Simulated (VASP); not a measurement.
# ZrB2 (P6/mmm) in VASP: a series of runs

Runs on ZrB2. Level: LDA. Tasks: electric field gradients.

All numbers are computed with VASP 6.6.1; they aren't measurements. Logs are shortened: lines on timing, memory, paths and dates and some standing lists are left out, and cuts for length are marked.

### Step 1. The cell of the first run

It takes space group P6/mmm (No. 191, hexagonal). Conventional cell: a = 3.102 Å, b = 3.102 Å, c = 3.520 Å, α = 90.00°, β = 90.00°, γ = 120.00°. Within 3.3 Å of Zr (site symmetry 6/mmm) lie 12 B at 2.51 Å and 6 Zr at 3.10 Å. Within 2.4 Å of B (site symmetry -6m2) lie 3 B at 1.79 Å.

### Step 2. Electric field gradients, LDA (equal xx and yy strain of -2 %)

INCAR

```
SYSTEM = ZrB2
  ALGO = Normal
  EDIFF = 1E-8
  ENCUT = 420
  GGA_COMPAT = .False.
  ISIF = 2
  ISMEAR = -1
  LASPH = .True.
  LCHARG = .False.
  LEFG = .True.
  LREAL = .False.
  LWAVE = .False.
  NBANDS = 16
  NELM = 120
  PREC = Accurate
  SIGMA = 0.03
```

KPOINTS

```
k-points
0
Gamma
  13 13 10
  0 0 0
```

POSCAR

```
ZrB2
1.0
    3.1016998290      0.0000000000      0.0000000000
   -1.5508499145      2.6861508469      0.0000000000
    0.0000000000      0.0000000000      3.5200000000
Zr B
1 2
Direct
    0.0000000000      0.0000000000      0.0000000000
    0.3333333333      0.6666666667      0.5000000000
    0.6666666667      0.3333333333      0.5000000000
```

Potentials or basis: VASP PAW LDA potentials, release 64 (Zr_sv, B).

The run is started by

```
cat potpaw_LDA.64/Zr_sv/POTCAR potpaw_LDA.64/B/POTCAR > POTCAR
mpirun -np 1 vasp_std > vasp.out
```

OUTCAR:

```text
SYSTEM = ZrB2
   EDIFF = 1E-8
   ENCUT = 420
   ISIF = 2
   ISMEAR = -1
   LASPH = .True.
   LREAL = .False.
   NELM = 120
   PREC = Accurate

 ion  position               nearest neighbor table
   1  0.000  0.000  0.000-   2 2.51   3 2.51   2 2.51   3 2.51   3 2.51   3 2.51   2 2.51   2 2.51
                             3 2.51   3 2.51   2 2.51   2 2.51
   2  0.333  0.667  0.500-   3 1.79   3 1.79   3 1.79   1 2.51   1 2.51   1 2.51   1 2.51   1 2.51
                             1 2.51
   3  0.667  0.333  0.500-   2 1.79   2 1.79   2 1.79   1 2.51   1 2.51   1 2.51   1 2.51   1 2.51
                             1 2.51

  LATTYP: Found a hexagonal cell.
 ALAT       =     3.1016998290
 C/A-ratio  =     1.1348615901

  Lattice vectors:

 A1 = (   3.1016998290,   0.0000000000,   0.0000000000)
 A2 = (  -1.5508499145,   2.6861508469,   0.0000000000)
 A3 = (   0.0000000000,   0.0000000000,   3.5200000000)

Analysis of symmetry for initial positions (statically):
=====================================================================
 Subroutine PRICEL returns:
 Original cell was already a primitive cell.

 Routine SETGRP: Setting up the symmetry group for a
 hexagonal supercell.

 Subroutine GETGRP returns: Found 24 space group operations
 (whereof 24 operations were pure point group operations)
 out of a pool of 24 trial point group operations.

The static configuration has the point symmetry D_6h.

Analysis of symmetry for dynamics (positions and initial velocities):
=====================================================================
 Subroutine PRICEL returns:
 Original cell was already a primitive cell.

 Routine SETGRP: Setting up the symmetry group for a
 hexagonal supercell.

 Subroutine GETGRP returns: Found 24 space group operations
 (whereof 24 operations were pure point group operations)
 out of a pool of 24 trial point group operations.

The dynamic configuration has the point symmetry D_6h.

 Subroutine INISYM returns: Found 24 space group operations
 (whereof 24 operations are pure point group operations),
 and found     1 'primitive' translations

----------------------------------------------------------------------------------------

                                     Primitive cell

  volume of cell :      29.3274

  direct lattice vectors                    reciprocal lattice vectors
     3.101699829  0.000000000  0.000000000     0.322403861  0.186139956  0.000000000
    -1.550849915  2.686150847  0.000000000     0.000000000  0.372279912  0.000000000
     0.000000000  0.000000000  3.520000000     0.000000000  0.000000000  0.284090909

  length of vectors
     3.101699829  3.101699829  3.520000000     0.372279912  0.372279912  0.284090909

  position of ions in fractional coordinates (direct lattice)
     0.000000000  0.000000000  0.000000000
     0.333333333  0.666666667  0.500000000
     0.666666667  0.333333333  0.500000000

  ion indices of the primitive-cell ions
   primitive index   ion index
                 1           1
                 2           2
                 3           3

----------------------------------------------------------------------------------------

 KPOINTS: k-points

Automatic generation of k-mesh.
 Grid dimensions read from file:
 generate k-points for:   13   13   10

 Generating k-lattice:

  Cartesian coordinates                     Fractional coordinates (reciprocal lattice)
     0.024800297  0.014318458  0.000000000     0.076923077 -0.000000000  0.000000000
     0.000000000  0.028636916  0.000000000     0.000000000  0.076923077  0.000000000
     0.000000000  0.000000000  0.028409091     0.000000000  0.000000000  0.100000000

  Length of vectors
     0.028636916  0.028636916  0.028409091

  Shift w.r.t. Gamma in fractional coordinates (k-lattice)
[... 36 lines left out ...]
   total plane-waves  NPLWV =  13824
   dimension x,y,z NGX =    24 NGY =   24 NGZ =   24
   dimension x,y,z NGXF=    48 NGYF=   48 NGZF=   48
   ions per type =               1   2
   NGX,Y,Z   is equivalent  to a cutoff of  12.86, 12.86, 11.33 a.u.
   NGXF,Y,Z  is equivalent  to a cutoff of  25.73, 25.73, 22.67 a.u.
 SYSTEM =  ZrB2
   PREC   = accura    normal or accurate (medium, high low for compatibility)
   ISTART =      0    job   : 0-new  1-cont  2-samecut
   ICHARG =      2    charge: 1-file 2-atom 10-const
   ISPIN  =      1    spin polarized calculation?
   LNONCOLLINEAR =      F non collinear calculations
   LSORBIT =      F    spin-orbit coupling
   LASPH  =      T    aspherical Exc in radial PAW
   ENCUT  =  420.0 eV  30.87 Ry    5.56 a.u.   5.18  5.18  5.88*2*pi/ulx,y,z
   NELM   =    120;   NELMIN=  2; NELMDL= -5     # of ELM steps
   EDIFF  = 0.1E-07   stopping-criterion for ELM
   LREAL  =      F    real-space projection
   EDIFFG = 0.1E-06   stopping-criterion for IOM
   NSW    =      0    number of steps for IOM
   IBRION =     -1    ionic relax: 0-MD 1-quasi-New 2-CG
   NFREE  =      0    steps in history (QN), initial steepest desc. (CG)
   ISIF   =      2    stress and relaxation
   ISYM   =      2    0-nonsym 1-usesym 2-fastsym
   POTIM  = 0.5000    time-step for ionic-motion
   TEBEG  =    0.0;   TEEND  =   0.0 temperature during run
   PSTRESS=    0.0 pullay stress
   NELECT =      18.0000    total number of electrons
   NUPDOWN=      -1.0000    fix difference up-down
   EMIN   =  10.00;   EMAX   =-10.00  energy-range for DOS
   EFERMI =   0.00;   METHOD = LEGACY
   ISMEAR =    -1;   SIGMA  =   0.03  broadening in eV -4-tet -1-fermi 0-gaus
   EFERMI_NEDOS =   21; number of points for ismear=-14 and -15
   IALGO  =     38    algorithm
   IMIX   =      4    mixing-type and parameters
     AMIX     =   0.40;   BMIX     =  1.00
     AMIX_MAG =   1.60;   BMIX_MAG =  1.00
  volume/ion in A,a.u.               =       9.78        65.97
  Fermi-wavevector in a.u.,A,eV,Ry     =   1.391259  2.629099 26.335467  1.935602
  Thomas-Fermi vector in A             =   2.515115
   LORBIT       =      0    0 simple, 1 ext, 2 COOP (PROOUT), +10 PAW based schemes
   GGA     = CA    functional components
   LHFCALC =     F    Hartree Fock is set to
   AEXX    =    0.0000 exact exchange contribution
   IVDW    =     0    specifies the selected vdW correction
   LEPSILON=     F    determine dielectric tensor
   LRPA    =     F    only Hartree local field effects (RPA)
 non-spin polarized calculation
  energy-cutoff  :      420.00
  volume of cell :       29.33
 maximum number of plane-waves:       590
 NGX is ok and might be reduce to    24

 number of electron      18.0000000 magnetization

 Free energy of the ion-electron system (eV)
  ---------------------------------------------------
  ext. energy  EPLUGINS =         0.00000000
  ---------------------------------------------------
  free energy    TOTEN  =       -27.46943872 eV

  energy without entropy =      -27.46841463  energy(sigma->0) =      -27.46892668

 E-fermi :  11.0578     XC(G=0): -12.8050

 val. band max:       11.0528192072   @ k =   0.0769  -0.0000   0.3000
 cond. band min:      11.0955043667   @ k =   0.2308   0.2308   0.0000
 fundamental gap:      0.0426851595
 Fermi energy:        11.0578080427

 k-point     1 :       0.0000    0.0000    0.0000
  band No.  band energies     occupation
      1     -37.2331      2.00000
      2     -15.6180      2.00000
      3     -14.9314      2.00000
      4     -14.9314      2.00000
      5      -1.8010      2.00000
      6       8.2455      2.00000
[... 433 lines left out ...]
      3     -15.1955      2.00000
      4     -14.9866      2.00000
      5      -1.1779      2.00000
      6       7.1694      2.00000
[... 8 lines left out ...]
     15      18.2386      0.00000
     16      18.8184      0.00000

 [... further k-points ...]

------------------------ aborting loop because EDIFF is reached ----------------------------------------

  FORCE on cell =-STRESS in cart. coord.  units (eV):
  Direction    XX          YY          ZZ          XY          YZ          ZX
  --------------------------------------------------------------------------------------
  -------------------------------------------------------------------------------------
  Total        1.0943120      1.0943120     -0.1228923      0.0000000     -0.0000000      0.0000000
  in kB       59.7831676     59.7831676     -6.7137068      0.0000000     -0.0000000      0.0000000
  external PRESSURE =      37.6175428 kB  Pullay stress =       0.0000000 kB

 VOLUME and BASIS-vectors are now :
 -----------------------------------------------------------------------------
  energy-cutoff  :      420.00
  volume of cell :       29.33
      direct lattice vectors                 reciprocal lattice vectors
     3.101699829  0.000000000  0.000000000     0.322403861  0.186139956  0.000000000
    -1.550849915  2.686150847  0.000000000     0.000000000  0.372279912  0.000000000
     0.000000000  0.000000000  3.520000000     0.000000000  0.000000000  0.284090909

 POSITION                                       TOTAL-FORCE (eV/Angst)
 -----------------------------------------------------------------------------------
      0.00000      0.00000      0.00000        -0.000000      0.000000      0.000000
     -0.00000      1.79077      1.76000        -0.000000      0.000000     -0.000000
      1.55085      0.89538      1.76000         0.000000      0.000000      0.000000
 -----------------------------------------------------------------------------------
    total drift:                               -0.000000      0.000000      0.000000

  FREE ENERGIE OF THE ION-ELECTRON SYSTEM (eV)
  ---------------------------------------------------
  free  energy   TOTEN  =       -27.4694387167 eV

  energy  without entropy=      -27.4684146338  energy(sigma->0) =      -27.46892668

 Electric field gradients (V/A^2)
---------------------------------------------------------------------
 ion       V_xx      V_yy      V_zz      V_xy      V_xz      V_yz
---------------------------------------------------------------------
   1     -23.430   -23.430    46.860    -0.000     0.000     0.000
   2      -1.416    -1.416     2.831    -0.000     0.000    -0.000
   3      -1.416    -1.416     2.831    -0.000     0.000     0.000
---------------------------------------------------------------------

 Electric field gradients after diagonalization (V/A^2)
 (convention: |V_zz| > |V_xx| > |V_yy|)
----------------------------------------------------------------------
 ion       V_xx      V_yy      V_zz     asymmetry (V_yy - V_xx)/ V_zz
----------------------------------------------------------------------
   1     -23.430   -23.430    46.860       0.000
   2      -1.416    -1.416     2.831       0.000
   3      -1.416    -1.416     2.831       0.000
----------------------------------------------------------------------

           NMR quadrupolar parameters

 Cq : quadrupolar parameter    Cq=e*Q*V_zz/h
 eta: asymmetry parameters     (V_yy - V_xx)/ V_zz
 Q  : nuclear electric quadrupole moment in mb (millibarn)
----------------------------------------------------------------------
 ion       Cq(MHz)       eta       Q (mb)
----------------------------------------------------------------------
   1       0.113       0.000       1.000
   2       0.007       0.000       1.000
   3       0.007       0.000       1.000
----------------------------------------------------------------------
```

Wall time 57 s (1 thread of Intel Xeon 8481C, shared host); peak memory 0.16 GiB.

What came out:

| Item | Value |
| --- | --- |
| Free energy | -27.4694 eV |
| Pressure | 3.8 GPa |
| Band gap on the k mesh | zero (bands 9 and 10 overlap by 1.05 eV) |
| Largest electric field gradient by atom | Zr +46.9; B +2.8 V/Å² |

Electric field gradients, principal values (V/Å²):
```csv
atom,least,middle,greatest (by size)
1 Zr,-23.430,-23.430,46.860
2 B,-1.416,-1.416,2.831
3 B,-1.416,-1.416,2.831
```

Caveat: the cell differs from its parent crystal (equal xx and yy strain of -2 %); the stress differs along the axes, from -1 to 6 GPa; without QUAD_EFG the Cq values of the log hold for a quadrupole moment of 1 mb, not for the nuclei.

(Continued in part 2 of 4.)

The gap in the log of VASP goes by the Fermi energy; the results here count the filled bands.